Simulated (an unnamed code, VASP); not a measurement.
# One calculation of O, two programs

```
O
1.0
     7.15700    0.00000    0.00000
     0.00000    7.15700    0.00000
     0.00000    0.00000    7.15700
O
12
Direct
  0.11763 0.04373 0.75237
  0.17402 0.17987 0.66644
  0.76716 0.91985 0.22871
  0.74372 0.78714 0.12420
  0.53662 0.86429 0.63811
  0.45047 0.77777 0.51939
  0.29467 0.15313 0.21701
  0.20418 0.29672 0.19971
  0.57567 0.40662 0.75742
  0.55884 0.43275 0.92530
  0.04050 0.59670 0.54572
  0.90494 0.52928 0.46789
```

Alike in both runs: functional PBE; dispersion D3(BJ); k mesh 1 × 1 × 1; occupations fermi-dirac, width 0.05 eV; collinear spin.

The unnamed code relaxed the structure, and its values are those at the end. VASP's run is a single point on that final structure, the one shown.

|  | VASP | unnamed code |
| --- | --- | --- |
| version | VASP 6.6.1 | unnamed code |
| potentials or method | VASP PAW PBE potentials, release 64 (O_h) | scalar-relativistic, plane waves, PAW |
| plane-wave cutoff (eV) | 1000 | 420 |
| valence electrons in the cell | 72 | 72 |

|  | VASP | unnamed code | unnamed code less VASP |
| --- | --- | --- | --- |
| gap on the k mesh at the Fermi level (eV) | 1.98 | 1.95 | -0.027 |
| rms of the force components (eV/Å) | 0.076 | 0.100 | +0.0237 |
| net moment per atom (μB) | 1.00 | 1.00 | 0.000 |
| size of the moment on the site where the two differ most (μB) | 0.62 | 0.56 | -0.064 |

Site moments also hang on the region over which each program counts them. The unnamed code's warnings: xc potential rough in thin density.

Run times:

|  | unnamed code | VASP |
| --- | --- | --- |
| wall time | 32 s | not given |
| run on | 1 thread | 1 core |
| processor | Arm Neoverse N1 | AMD EPYC 7R43 (Zen 3) |
| launch command | `dft run input.yaml --threads 1 --pin off --max-ram 3072MiB --backend cpu --events-out ev --progress --plain --runs-dir out` | `mpirun -np 1 vasp_gam > vasp.out` |

Each run was timed once on a shared host, so it is rough. The unnamed code's time covers its whole relaxation, of 5 steps. The unnamed code was a development build.
